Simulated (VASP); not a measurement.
# BAs in VASP: single point with PBEsol

Aim: the single point of BAs with PBEsol.

Program: VASP 6.6.1. These are calculated values, not measurements. Logs are shortened: lines on timing, memory, paths and dates and some standing lists are left out, and cuts for length are marked.

## Step 1: The cell of the first run

The cell holds a slab with vacuum, 2 atoms: a = 3.357 Å, b = 3.357 Å, c = 21.680 Å, α = 90.00°, β = 90.00°, γ = 120.00°.

## Step 2: Single point, PBEsol

Input file INCAR:

```
PREC = Accurate
ENCUT = 420
EDIFF = 1E-6
ISMEAR = 0
SIGMA = 0.04
LREAL = F
LASPH = T
NELM = 120
ALGO = Normal
ISIF = 2
LWAVE = F
LCHARG = F
LDIPOL = T
IDIPOL = 3
DIPOL = 0.5 0.5 0.660
GGA = PS
NBANDS = 11
GGA_COMPAT = F
NELMDL = -8
```

Input file KPOINTS:

```
regular mesh
0
Gamma
  12 12 1
```

Input file POSCAR:

```
BAs
1.0
    3.3565409011      0.0000000000      0.0000000000
   -1.6782704506      2.9068496892      0.0000000000
    0.0000000000      0.0000000000     21.6800000000
B As
1 1
Direct
    0.3333333333      0.6666666667      0.6607085661
    0.0000000000      0.0000000000      0.6584804241
```

Potentials or basis: VASP PAW PBE potentials, release 64 (B, As).

Started as:

```bash
$ cat potpaw_PBE.64/B/POTCAR potpaw_PBE.64/As/POTCAR > POTCAR
$ mpirun -np 1 vasp_std > vasp.out
```

OUTCAR:

```text
PREC = Accurate
   ENCUT = 420
   EDIFF = 1E-6
   ISMEAR = 0
   LREAL = F
   LASPH = T
   NELM = 120
   ISIF = 2
   GGA = PS
   NELMDL = -8

 ion  position               nearest neighbor table
   1  0.333  0.667  0.661-   2 1.94   2 1.94   2 1.94
   2  0.000  0.000  0.658-   1 1.94   1 1.94   1 1.94

  LATTYP: Found a hexagonal cell.
 ALAT       =     3.3565409011
 C/A-ratio  =     6.4590304837

  Lattice vectors:

 A1 = (   3.3565409011,   0.0000000000,   0.0000000000)
 A2 = (  -1.6782704506,   2.9068496892,   0.0000000000)
 A3 = (   0.0000000000,   0.0000000000,  21.6800000000)

Analysis of symmetry for initial positions (statically):
=====================================================================
 Subroutine PRICEL returns:
 Original cell was already a primitive cell.

 Routine SETGRP: Setting up the symmetry group for a
 hexagonal supercell.

 Subroutine GETGRP returns: Found  6 space group operations
 (whereof  6 operations were pure point group operations)
 out of a pool of 24 trial point group operations.

The static configuration has the point symmetry C_3v.

Analysis of symmetry for dynamics (positions and initial velocities):
=====================================================================
 Subroutine PRICEL returns:
 Original cell was already a primitive cell.

 Routine SETGRP: Setting up the symmetry group for a
 hexagonal supercell.

 Subroutine GETGRP returns: Found  6 space group operations
 (whereof  6 operations were pure point group operations)
 out of a pool of 24 trial point group operations.

The dynamic configuration has the point symmetry C_3v.

 Subroutine INISYM returns: Found  6 space group operations
 (whereof  6 operations are pure point group operations),
 and found     1 'primitive' translations

----------------------------------------------------------------------------------------

                                     Primitive cell

  volume of cell :     211.5309

  direct lattice vectors                    reciprocal lattice vectors
     3.356540901  0.000000000  0.000000000     0.297925760  0.172007518  0.000000000
    -1.678270451  2.906849689  0.000000000     0.000000000  0.344015036  0.000000000
     0.000000000  0.000000000 21.680000000     0.000000000  0.000000000  0.046125461

  length of vectors
     3.356540901  3.356540901 21.680000000     0.344015036  0.344015036  0.046125461

  position of ions in fractional coordinates (direct lattice)
     0.333333333  0.666666667  0.660708566
     0.000000000  0.000000000  0.658480424

  ion indices of the primitive-cell ions
   primitive index   ion index
                 1           1
                 2           2

----------------------------------------------------------------------------------------

 KPOINTS: regular mesh

Automatic generation of k-mesh.
 Grid dimensions read from file:
 generate k-points for:   12   12    1

 Generating k-lattice:

  Cartesian coordinates                     Fractional coordinates (reciprocal lattice)
     0.024827147  0.014333960  0.000000000     0.083333333  0.000000000  0.000000000
     0.000000000  0.028667920  0.000000000     0.000000000  0.083333333  0.000000000
     0.000000000  0.000000000  0.046125461     0.000000000  0.000000000  1.000000000

  Length of vectors
     0.028667920  0.028667920  0.046125461

  Shift w.r.t. Gamma in fractional coordinates (k-lattice)
     0.000000000  0.000000000  0.000000000

 Subroutine IBZKPT returns following result:
 ===========================================

 Found     19 irreducible k-points:

 Following reciprocal coordinates:
            Coordinates               Weight
  0.000000  0.000000  0.000000      1.000000
  0.083333 -0.000000  0.000000      6.000000
  0.166667 -0.000000  0.000000      6.000000
  0.250000 -0.000000  0.000000      6.000000
  0.333333 -0.000000  0.000000      6.000000
  0.416667 -0.000000  0.000000      6.000000
[... 11 lines left out ...]
  0.333333  0.250000  0.000000     12.000000
  0.333333  0.333333  0.000000      2.000000
   k-points           NKPTS =     19   k-points in BZ     NKDIM =     19   number of bands    NBANDS=     11
   number of dos      NEDOS =    301   number of ions     NIONS =      2
   total plane-waves  NPLWV =  86400
   dimension x,y,z NGX =    24 NGY =   24 NGZ =  150
   dimension x,y,z NGXF=    48 NGYF=   48 NGZF=  300
   ions per type =               1   1
   NGX,Y,Z   is equivalent  to a cutoff of  11.89, 11.89, 11.50 a.u.
   NGXF,Y,Z  is equivalent  to a cutoff of  23.77, 23.77, 23.00 a.u.
 SYSTEM =  unknown system
   PREC   = accura    normal or accurate (medium, high low for compatibility)
   ISTART =      0    job   : 0-new  1-cont  2-samecut
   ICHARG =      2    charge: 1-file 2-atom 10-const
   ISPIN  =      1    spin polarized calculation?
   LNONCOLLINEAR =      F non collinear calculations
   LSORBIT =      F    spin-orbit coupling
   LASPH  =      T    aspherical Exc in radial PAW
   ENCUT  =  420.0 eV  30.87 Ry    5.56 a.u.   5.61  5.61 36.23*2*pi/ulx,y,z
   NELM   =    120;   NELMIN=  2; NELMDL= -8     # of ELM steps
   EDIFF  = 0.1E-05   stopping-criterion for ELM
   LREAL  =      F    real-space projection
   EDIFFG = 0.1E-04   stopping-criterion for IOM
   NSW    =      0    number of steps for IOM
   IBRION =     -1    ionic relax: 0-MD 1-quasi-New 2-CG
   NFREE  =      0    steps in history (QN), initial steepest desc. (CG)
   ISIF   =      2    stress and relaxation
   ISYM   =      2    0-nonsym 1-usesym 2-fastsym
   POTIM  = 0.5000    time-step for ionic-motion
   TEBEG  =    0.0;   TEEND  =   0.0 temperature during run
   PSTRESS=    0.0 pullay stress
   NELECT =       8.0000    total number of electrons
   NUPDOWN=      -1.0000    fix difference up-down
   EMIN   =  10.00;   EMAX   =-10.00  energy-range for DOS
   EFERMI =   0.00;   METHOD = LEGACY
   ISMEAR =     0;   SIGMA  =   0.04  broadening in eV -4-tet -1-fermi 0-gaus
   EFERMI_NEDOS =   21; number of points for ismear=-14 and -15
   IALGO  =     38    algorithm
   IMIX   =      4    mixing-type and parameters
     AMIX     =   0.40;   BMIX     =  1.00
     AMIX_MAG =   1.60;   BMIX_MAG =  1.00
  volume/ion in A,a.u.               =     105.77       713.74
  Fermi-wavevector in a.u.,A,eV,Ry     =   0.549516  1.038434  4.108520  0.301968
  Thomas-Fermi vector in A             =   1.580680
   LORBIT       =      0    0 simple, 1 ext, 2 COOP (PROOUT), +10 PAW based schemes
   GGA     = PS    functional components
   LHFCALC =     F    Hartree Fock is set to
   AEXX    =    0.0000 exact exchange contribution
   IVDW    =     0    specifies the selected vdW correction
   LEPSILON=     F    determine dielectric tensor
   LRPA    =     F    only Hartree local field effects (RPA)
 non-spin polarized calculation
 Gauss-broadening in eV      SIGMA  =   0.04
  energy-cutoff  :      420.00
  volume of cell :      211.53
 maximum number of plane-waves:      4189
 NGX is ok and might be reduce to    24
   NGX = 11   NGY = 11   NGZ = 73

 dipolmoment           0.000000      0.000000     -0.000000 electrons x Angstroem

 number of electron       7.9999999 magnetization

 dipolmoment           0.000000      0.000000      0.002279 electrons x Angstroem

 Free energy of the ion-electron system (eV)
  ---------------------------------------------------
  ext. energy  EPLUGINS =         0.00000000
  ---------------------------------------------------
  free energy    TOTEN  =       -11.24636974 eV

  energy without entropy =      -11.24636974  energy(sigma->0) =      -11.24636974

 E-fermi :  -3.3541     XC(G=0):  -1.9987

 val. band max:       -3.5797115381   @ k =   0.3333   0.3333   0.0000
 cond. band min:      -2.8433506241   @ k =   0.3333   0.3333   0.0000
 fundamental gap:      0.7363609140
 Fermi energy:        -3.3541416193

 k-point     1 :       0.0000    0.0000    0.0000
  band No.  band energies     occupation
      1     -17.5205      2.00000
      2      -7.6178      2.00000
      3      -5.0576      2.00000
      4      -5.0576      2.00000
      5       0.1143      0.00000
      6       0.5359      0.00000
      7       1.1803      0.00000
      8       1.2993      0.00000
      9       1.2993      0.00000
     10       1.4688      0.00000
     11       2.2816      0.00000

 k-point     2 :       0.0833   -0.0000    0.0000
  band No.  band energies     occupation
      1     -17.4222      2.00000
      2      -7.5065      2.00000
      3      -5.6933      2.00000
      4      -5.2764      2.00000
      5       0.2324      0.00000
      6       0.5835      0.00000
      7       1.2998      0.00000
      8       1.5811      0.00000
      9       1.6683      0.00000
     10       1.7318      0.00000
     11       2.3980      0.00000

 k-point     3 :       0.1667   -0.0000    0.0000
  band No.  band energies     occupation
      1     -17.1309      2.00000
      2      -7.1763      2.00000
      3      -7.0865      2.00000
      4      -5.7812      2.00000
      5       0.1874      0.00000
      6       0.6057      0.00000
      7       1.6491      0.00000
      8       1.9567      0.00000
      9       2.5425      0.00000
     10       2.8367      0.00000
     11       2.8719      0.00000

 k-point     4 :       0.2500   -0.0000    0.0000
  band No.  band energies     occupation
      1     -16.6591      2.00000
      2      -8.6596      2.00000
      3      -6.6364      2.00000
      4      -6.3340      2.00000
      5      -0.2902      0.00000
      6       1.0580      0.00000
      7       1.3397      0.00000
      8       2.2959      0.00000
      9       2.5774      0.00000
     10       3.3926      0.00000
     11       3.6440      0.00000

 k-point     5 :       0.3333   -0.0000    0.0000
  band No.  band energies     occupation
      1     -16.0426      2.00000
      2     -10.1446      2.00000
      3      -6.7911      2.00000
      4      -5.9185      2.00000
      5      -0.6918      0.00000
      6      -0.2438      0.00000
      7       2.0309      0.00000
      8       3.1154      0.00000
      9       3.4381      0.00000
     10       4.2197      0.00000
     11       4.4888      0.00000
[... 141 lines left out ...]
 k-point    16 :       0.4167    0.1667    0.0000
  band No.  band energies     occupation
      1     -14.8476      2.00000
      2     -11.6779      2.00000
      3      -8.5208      2.00000
      4      -4.3173      2.00000
      5      -2.2807      0.00000
      6       0.9601      0.00000
      7       3.7417      0.00000
      8       4.2447      0.00000
      9       4.9466      0.00000
     10       5.9128      0.00000
     11       6.2104      0.00000

 k-point    17 :       0.2500    0.2500    0.0000
  band No.  band energies     occupation
      1     -15.1983      2.00000
      2     -10.8992      2.00000
      3      -8.8461      2.00000
      4      -4.8499      2.00000
      5      -1.4949      0.00000
      6       2.2466      0.00000
      7       3.2624      0.00000
      8       3.4424      0.00000
      9       3.9908      0.00000
     10       4.7448      0.00000
     11       4.8028      0.00000

 k-point    18 :       0.3333    0.2500    0.0000
  band No.  band energies     occupation
      1     -14.7271      2.00000
      2     -11.4413      2.00000
      3      -9.3056      2.00000
      4      -4.0892      2.00000
      5      -2.3604      0.00000
      6       2.4993      0.00000
      7       3.0570      0.00000
      8       4.2678      0.00000
      9       5.0962      0.00000
     10       5.8334      0.00000
     11       6.0271      0.00000

 k-point    19 :       0.3333    0.3333    0.0000
  band No.  band energies     occupation
      1     -14.5391      2.00000
      2     -11.4877      2.00000
      3      -9.6981      2.00000
      4      -3.5797      2.00000
      5      -2.8434      0.00000
      6       2.7447      0.00000
      7       3.1963      0.00000
      8       4.9215      0.00000
      9       5.7106      0.00000
     10       6.1174      0.00000
     11       6.5625      0.00000

------------------------ aborting loop because EDIFF is reached ----------------------------------------

 vacuum level on the upper side and lower side of the slab       (xc-potential included)         0.011        -0.030

  FORCE on cell =-STRESS in cart. coord.  units (eV):
  Direction    XX          YY          ZZ          XY          YZ          ZX
  --------------------------------------------------------------------------------------
  -------------------------------------------------------------------------------------
  Total        0.4229892      0.4229892     -0.0092215     -0.0000000      0.0000000      0.0000000
  in kB        3.2038050      3.2038050     -0.0698453     -0.0000000      0.0000000      0.0000000
  external PRESSURE =       2.1125882 kB  Pullay stress =       0.0000000 kB

 VOLUME and BASIS-vectors are now :
 -----------------------------------------------------------------------------
  energy-cutoff  :      420.00
  volume of cell :      211.53
      direct lattice vectors                 reciprocal lattice vectors
     3.356540901  0.000000000  0.000000000     0.297925760  0.172007518  0.000000000
    -1.678270451  2.906849689  0.000000000     0.000000000  0.344015036  0.000000000
     0.000000000  0.000000000 21.680000000     0.000000000  0.000000000  0.046125461

 POSITION                                       TOTAL-FORCE (eV/Angst)
 -----------------------------------------------------------------------------------
     -0.00000      1.93790     14.32416        -0.000000      0.000000     -0.061928
      0.00000      0.00000     14.27586         0.000000     -0.000000      0.061928
 -----------------------------------------------------------------------------------
    total drift:                               -0.000000      0.000000      0.000042

  FREE ENERGIE OF THE ION-ELECTRON SYSTEM (eV)
  ---------------------------------------------------
  free  energy   TOTEN  =       -11.2463697368 eV

  energy  without entropy=      -11.2463697368  energy(sigma->0) =      -11.24636974

 vacuum level on the upper side and lower side of the slab         1.379         1.337
```

Run time: 30 s. Hardware: 1 thread of Intel Xeon 8481C, shared host; peak memory 0.28 GiB.

What came out:

* Free energy: -11.2464 eV
* Largest force: 0.062 eV/Å
* Band gap on the k mesh: 0.74 eV

Forces on the atoms (eV/Å):
```
B    0.000  0.000 -0.062
As   0.000  0.000  0.062
```

Caveat: semilocal functionals underestimate gaps, and a narrow one can read as zero; the PAW data sets were made with another functional, which shifts forces and pressure a little.
